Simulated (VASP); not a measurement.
# TaAsS in VASP: single point with PBE

Aim: the single point of TaAsS with PBE.

All numbers are computed with VASP 6.6.1; they aren't measurements. Logs are shortened: lines on timing, memory, paths and dates and some standing lists are left out, and cuts for length are marked.

## (1) The cell of the first run

The cell holds a sheet with vacuum, 3 atoms: a = 3.236 Å, b = 3.236 Å, c = 30.208 Å, α = 90.00°, β = 90.00°, γ = 120.00°.

## (2) Single point, PBE

File INCAR:

```
  ALGO = Normal
  DIPOL = 0.5 0.5 0.297
  EDIFF = 1E-6
  ENCUT = 400
  GGA = PE
  GGA_COMPAT = F
  IDIPOL = 3
  ISIF = 2
  ISMEAR = 0
  LASPH = T
  LCHARG = F
  LDIPOL = T
  LREAL = F
  LWAVE = F
  NBANDS = 18
  NELM = 120
  NELMDL = -8
  PREC = Accurate
  SIGMA = 0.1
```

File KPOINTS:

```
k-points
0
Gamma
  18 18 1
```

File POSCAR:

```
TaAsS
1.0
    3.2361356110     -0.0000000028      0.0000000000
   -1.6180678031      2.8025756506      0.0000000000
    0.0000000000      0.0000000000     30.2081231200
Ta As S
1 1 1
Direct
    0.0000000000      0.0000000000      0.2925071504
    0.6666666667      0.3333333333      0.3581701015
    0.3333333333      0.6666666667      0.2403413603
```

Potentials or basis: VASP PAW PBE potentials, release 64 (Ta_pv, As, S).

Started as:

```bash
cat potpaw_PBE.64/Ta_pv/POTCAR potpaw_PBE.64/As/POTCAR potpaw_PBE.64/S/POTCAR > POTCAR
mpirun -np 1 vasp_std > vasp.out
```

OUTCAR:

```text
EDIFF = 1E-6
   ENCUT = 400
   GGA = PE
   ISIF = 2
   ISMEAR = 0
   LASPH = T
   LREAL = F
   NELM = 120
   NELMDL = -8
   PREC = Accurate

 ion  position               nearest neighbor table
   1  0.000  0.000  0.293-   3 2.44   3 2.44   3 2.44   2 2.72   2 2.72   2 2.72
   2  0.667  0.333  0.358-   1 2.72   1 2.72   1 2.72
   3  0.333  0.667  0.240-   1 2.44   1 2.44   1 2.44

  LATTYP: Found a hexagonal cell.
 ALAT       =     3.2361356110
 C/A-ratio  =     9.3346283194

  Lattice vectors:

 A1 = (   3.2361356110,  -0.0000000028,   0.0000000000)
 A2 = (  -1.6180678031,   2.8025756506,   0.0000000000)
 A3 = (   0.0000000000,   0.0000000000,  30.2081231200)

Analysis of symmetry for initial positions (statically):
=====================================================================
 Subroutine PRICEL returns:
 Original cell was already a primitive cell.

 Routine SETGRP: Setting up the symmetry group for a
 hexagonal supercell.

 Subroutine GETGRP returns: Found  6 space group operations
 (whereof  6 operations were pure point group operations)
 out of a pool of 24 trial point group operations.

The static configuration has the point symmetry C_3v.

Analysis of symmetry for dynamics (positions and initial velocities):
=====================================================================
 Subroutine PRICEL returns:
 Original cell was already a primitive cell.

 Routine SETGRP: Setting up the symmetry group for a
 hexagonal supercell.

 Subroutine GETGRP returns: Found  6 space group operations
 (whereof  6 operations were pure point group operations)
 out of a pool of 24 trial point group operations.

The dynamic configuration has the point symmetry C_3v.

 Subroutine INISYM returns: Found  6 space group operations
 (whereof  6 operations are pure point group operations),
 and found     1 'primitive' translations

----------------------------------------------------------------------------------------

                                     Primitive cell

  volume of cell :     273.9730

  direct lattice vectors                    reciprocal lattice vectors
     3.236135611 -0.000000003  0.000000000     0.309010536  0.178407316  0.000000000
    -1.618067803  2.802575651  0.000000000     0.000000000  0.356814632  0.000000000
     0.000000000  0.000000000 30.208123120     0.000000000  0.000000000  0.033103679

  length of vectors
     3.236135611  3.236135611 30.208123120     0.356814632  0.356814632  0.033103679

  position of ions in fractional coordinates (direct lattice)
     0.000000000  0.000000000  0.292507150
     0.666666667  0.333333333  0.358170102
     0.333333333  0.666666667  0.240341360

  ion indices of the primitive-cell ions
   primitive index   ion index
                 1           1
                 2           2
                 3           3

----------------------------------------------------------------------------------------

 KPOINTS: k-points

Automatic generation of k-mesh.
 Grid dimensions read from file:
 generate k-points for:   18   18    1

 Generating k-lattice:

  Cartesian coordinates                     Fractional coordinates (reciprocal lattice)
     0.017167252  0.009911518  0.000000000     0.055555556 -0.000000000  0.000000000
     0.000000000  0.019823035  0.000000000     0.000000000  0.055555556  0.000000000
     0.000000000  0.000000000  0.033103679     0.000000000  0.000000000  1.000000000

  Length of vectors
     0.019823035  0.019823035  0.033103679

  Shift w.r.t. Gamma in fractional coordinates (k-lattice)
     0.000000000  0.000000000  0.000000000

 Subroutine IBZKPT returns following result:
 ===========================================

 Found     37 irreducible k-points:

 Following reciprocal coordinates:
            Coordinates               Weight
  0.000000  0.000000  0.000000      1.000000
  0.055556  0.000000  0.000000      6.000000
  0.111111  0.000000  0.000000      6.000000
  0.166667  0.000000  0.000000      6.000000
  0.222222  0.000000  0.000000      6.000000
  0.277778  0.000000  0.000000      6.000000
[... 16 lines left out ...]
  0.333333  0.111111  0.000000     12.000000
  0.388889  0.111111  0.000000     12.000000
 [... further k-points ...]
   k-points           NKPTS =     37   k-points in BZ     NKDIM =     37   number of bands    NBANDS=     18
   number of dos      NEDOS =    301   number of ions     NIONS =      3
   total plane-waves  NPLWV = 115200
   dimension x,y,z NGX =    24 NGY =   24 NGZ =  200
   dimension x,y,z NGXF=    48 NGYF=   48 NGZF=  400
   ions per type =               1   1   1
   NGX,Y,Z   is equivalent  to a cutoff of  12.33, 12.33, 11.01 a.u.
   NGXF,Y,Z  is equivalent  to a cutoff of  24.66, 24.66, 22.01 a.u.
 SYSTEM =  unknown system
   PREC   = accura    normal or accurate (medium, high low for compatibility)
   ISTART =      0    job   : 0-new  1-cont  2-samecut
   ICHARG =      2    charge: 1-file 2-atom 10-const
   ISPIN  =      1    spin polarized calculation?
   LNONCOLLINEAR =      F non collinear calculations
   LSORBIT =      F    spin-orbit coupling
   LASPH  =      T    aspherical Exc in radial PAW
   ENCUT  =  400.0 eV  29.40 Ry    5.42 a.u.   5.28  5.28 49.26*2*pi/ulx,y,z
   NELM   =    120;   NELMIN=  2; NELMDL= -8     # of ELM steps
   EDIFF  = 0.1E-05   stopping-criterion for ELM
   LREAL  =      F    real-space projection
   EDIFFG = 0.1E-04   stopping-criterion for IOM
   NSW    =      0    number of steps for IOM
   IBRION =     -1    ionic relax: 0-MD 1-quasi-New 2-CG
   NFREE  =      0    steps in history (QN), initial steepest desc. (CG)
   ISIF   =      2    stress and relaxation
   ISYM   =      2    0-nonsym 1-usesym 2-fastsym
   POTIM  = 0.5000    time-step for ionic-motion
   TEBEG  =    0.0;   TEEND  =   0.0 temperature during run
   PSTRESS=    0.0 pullay stress
   NELECT =      22.0000    total number of electrons
   NUPDOWN=      -1.0000    fix difference up-down
   EMIN   =  10.00;   EMAX   =-10.00  energy-range for DOS
   EFERMI =   0.00;   METHOD = LEGACY
   ISMEAR =     0;   SIGMA  =   0.10  broadening in eV -4-tet -1-fermi 0-gaus
   EFERMI_NEDOS =   21; number of points for ismear=-14 and -15
   IALGO  =     38    algorithm
   IMIX   =      4    mixing-type and parameters
     AMIX     =   0.40;   BMIX     =  1.00
     AMIX_MAG =   1.60;   BMIX_MAG =  1.00
  volume/ion in A,a.u.               =      91.32       616.29
  Fermi-wavevector in a.u.,A,eV,Ry     =   0.706285  1.334685  6.787104  0.498838
  Thomas-Fermi vector in A             =   1.792024
   LORBIT       =      0    0 simple, 1 ext, 2 COOP (PROOUT), +10 PAW based schemes
   GGA     = PE    functional components
   LHFCALC =     F    Hartree Fock is set to
   AEXX    =    0.0000 exact exchange contribution
   IVDW    =     0    specifies the selected vdW correction
   LEPSILON=     F    determine dielectric tensor
   LRPA    =     F    only Hartree local field effects (RPA)
 non-spin polarized calculation
 Gauss-broadening in eV      SIGMA  =   0.10
  energy-cutoff  :      400.00
  volume of cell :      273.97
 maximum number of plane-waves:      5008
 NGX is ok and might be reduce to    24

 dipolmoment           0.000000      0.000000      0.015745 electrons x Angstroem

 number of electron      22.0000003 magnetization

 dipolmoment           0.000000      0.000000     -0.006836 electrons x Angstroem

 Free energy of the ion-electron system (eV)
  ---------------------------------------------------
  ext. energy  EPLUGINS =         0.00000000
  ---------------------------------------------------
  free energy    TOTEN  =       -22.25205814 eV

  energy without entropy =      -22.24064848  energy(sigma->0) =      -22.24635331

 E-fermi :  -2.5596     XC(G=0):  -2.7212

 val. band max:       -2.6044668611   @ k =   0.1111   0.0000   0.0000
 cond. band min:      -2.5188646473   @ k =   0.0556   0.0556   0.0000
 fundamental gap:      0.0856022137
 Fermi energy:        -2.5595914403

 k-point     1 :       0.0000    0.0000    0.0000
  band No.  band energies     occupation
      1     -37.5522      2.00000
      2     -37.4793      2.00000
      3     -37.4793      2.00000
      4     -17.1630      2.00000
      5     -14.9144      2.00000
      6      -8.9475      2.00000
[... 10 lines left out ...]
     17       2.1694      0.00000
     18       2.1694      0.00000

 k-point     2 :       0.0556    0.0000    0.0000
  band No.  band energies     occupation
      1     -37.5501      2.00000
      2     -37.4912      2.00000
      3     -37.4821      2.00000
      4     -17.1215      2.00000
      5     -14.8766      2.00000
      6      -8.8796      2.00000
[... 10 lines left out ...]
     17       2.0353      0.00000
     18       2.1216      0.00000

 k-point     3 :       0.1111    0.0000    0.0000
  band No.  band energies     occupation
      1     -37.5450      2.00000
      2     -37.5244      2.00000
      3     -37.4900      2.00000
      4     -17.0010      2.00000
      5     -14.7632      2.00000
      6      -8.6817      2.00000
[... 10 lines left out ...]
     17       2.0227      0.00000
     18       2.2268      0.00000

 k-point     4 :       0.1667    0.0000    0.0000
  band No.  band energies     occupation
      1     -37.5793      2.00000
      2     -37.5327      2.00000
      3     -37.5022      2.00000
      4     -16.8140      2.00000
      5     -14.5743      2.00000
      6      -8.3752      2.00000
[... 10 lines left out ...]
     17       2.1613      0.00000
     18       2.5467      0.00000

 k-point     5 :       0.2222    0.0000    0.0000
  band No.  band energies     occupation
      1     -37.6422      2.00000
      2     -37.5212      2.00000
      3     -37.5170      2.00000
      4     -16.5805      2.00000
      5     -14.3115      2.00000
      6      -8.0187      2.00000
[... 10 lines left out ...]
     17       2.5655      0.00000
     18       2.9696      0.00000

 k-point     6 :       0.2778    0.0000    0.0000
  band No.  band energies     occupation
      1     -37.7088      2.00000
      2     -37.5328      2.00000
      3     -37.5086      2.00000
      4     -16.3270      2.00000
      5     -13.9802      2.00000
      6      -7.8626      2.00000
[... 10 lines left out ...]
     17       3.0007      0.00000
     18       3.4480      0.00000

 k-point     7 :       0.3333    0.0000    0.0000
  band No.  band energies     occupation
      1     -37.7707      2.00000
      2     -37.5475      2.00000
      3     -37.4966      2.00000
      4     -16.0837      2.00000
      5     -13.5958      2.00000
      6      -8.1932      2.00000
[... 10 lines left out ...]
     17       2.9075      0.00000
     18       3.7347      0.00000

 k-point     8 :       0.3889    0.0000    0.0000
  band No.  band energies     occupation
      1     -37.8206      2.00000
      2     -37.5595      2.00000
      3     -37.4868      2.00000
      4     -15.8815      2.00000
      5     -13.1963      2.00000
      6      -8.6586      2.00000
[... 10 lines left out ...]
     17       2.6697      0.00000
     18       3.6624      0.00000
[... 229 lines left out ...]
     17       2.3693      0.00000
     18       2.7437      0.00000

 k-point    20 :       0.1667    0.1111    0.0000
  band No.  band energies     occupation
      1     -37.6582      2.00000
      2     -37.5319      2.00000
      3     -37.5162      2.00000
      4     -16.4875      2.00000
      5     -14.1996      2.00000
      6      -7.8378      2.00000
[... 10 lines left out ...]
     17       2.7763      0.00000
     18       3.1676      0.00000

 k-point    21 :       0.2222    0.1111    0.0000
  band No.  band energies     occupation
      1     -37.7156      2.00000
      2     -37.5516      2.00000
      3     -37.5046      2.00000
      4     -16.2466      2.00000
      5     -13.8713      2.00000
      6      -7.7451      2.00000
[... 10 lines left out ...]
     17       3.2325      0.00000
     18       3.6662      0.00000

 k-point    22 :       0.2778    0.1111    0.0000
  band No.  band energies     occupation
      1     -37.7690      2.00000
      2     -37.5703      2.00000
      3     -37.4934      2.00000
      4     -16.0152      2.00000
      5     -13.4937      2.00000
      6      -8.1062      2.00000
[... 10 lines left out ...]
     17       3.3380      0.00000
     18       3.9110      0.00000

 k-point    23 :       0.3333    0.1111    0.0000
  band No.  band energies     occupation
      1     -37.8120      2.00000
      2     -37.5855      2.00000
      3     -37.4842      2.00000
      4     -15.8226      2.00000
      5     -13.1063      2.00000
      6      -8.5365      2.00000
[... 10 lines left out ...]
     17       3.1729      0.00000
     18       4.0169      0.00000

 k-point    24 :       0.3889    0.1111    0.0000
  band No.  band energies     occupation
      1     -37.8399      2.00000
      2     -37.5955      2.00000
      3     -37.4782      2.00000
      4     -15.6946      2.00000
      5     -12.7886      2.00000
      6      -8.9119      2.00000
[... 10 lines left out ...]
     17       3.3814      0.00000
     18       3.4920      0.00000

 [... further k-points ...]

------------------------ aborting loop because EDIFF is reached ----------------------------------------

 vacuum level on the upper side and lower side of the slab       (xc-potential included)        -0.075         0.059

  FORCE on cell =-STRESS in cart. coord.  units (eV):
  Direction    XX          YY          ZZ          XY          YZ          ZX
  --------------------------------------------------------------------------------------
  -------------------------------------------------------------------------------------
  Total        0.0142629      0.0142629      0.0505327     -0.0000000      0.0000000      0.0000000
  in kB        0.0834085      0.0834085      0.2955124     -0.0000000      0.0000000      0.0000000
  external PRESSURE =       0.1541098 kB  Pullay stress =       0.0000000 kB

 VOLUME and BASIS-vectors are now :
 -----------------------------------------------------------------------------
  energy-cutoff  :      400.00
  volume of cell :      273.97
      direct lattice vectors                 reciprocal lattice vectors
     3.236135611 -0.000000003  0.000000000     0.309010536  0.178407316  0.000000000
    -1.618067803  2.802575651  0.000000000     0.000000000  0.356814632  0.000000000
     0.000000000  0.000000000 30.208123120     0.000000000  0.000000000  0.033103679

 POSITION                                       TOTAL-FORCE (eV/Angst)
 -----------------------------------------------------------------------------------
      0.00000      0.00000      8.83609         0.000000      0.000000     -0.027693
      1.61807      0.93419     10.81965         0.000000     -0.000000      0.032531
      0.00000      1.86838      7.26026        -0.000000      0.000000     -0.004837
 -----------------------------------------------------------------------------------
    total drift:                                0.000000      0.000000     -0.000023

  FREE ENERGIE OF THE ION-ELECTRON SYSTEM (eV)
  ---------------------------------------------------
  free  energy   TOTEN  =       -22.2520581425 eV

  energy  without entropy=      -22.2406484837  energy(sigma->0) =      -22.24635331

 vacuum level on the upper side and lower side of the slab         2.177         2.314
```

It took 5.1 min on 1 thread of Intel Xeon 8481C, shared host; peak memory 0.42 GiB.

What came out:

- Free energy: -22.2521 eV
- Largest force: 0.033 eV/Å
- Band gap on the k mesh: zero (bands 11 and 12 overlap by 0.50 eV)

Forces on the atoms (eV/Å):
```
Ta   0.000  0.000 -0.028
As   0.000  0.000  0.033
S    0.000  0.000 -0.005
```

Caveat: spin-orbit coupling is left out, which moves the levels of the heavy elements.

The gap in the log of VASP goes by the Fermi energy; the results here count the filled bands.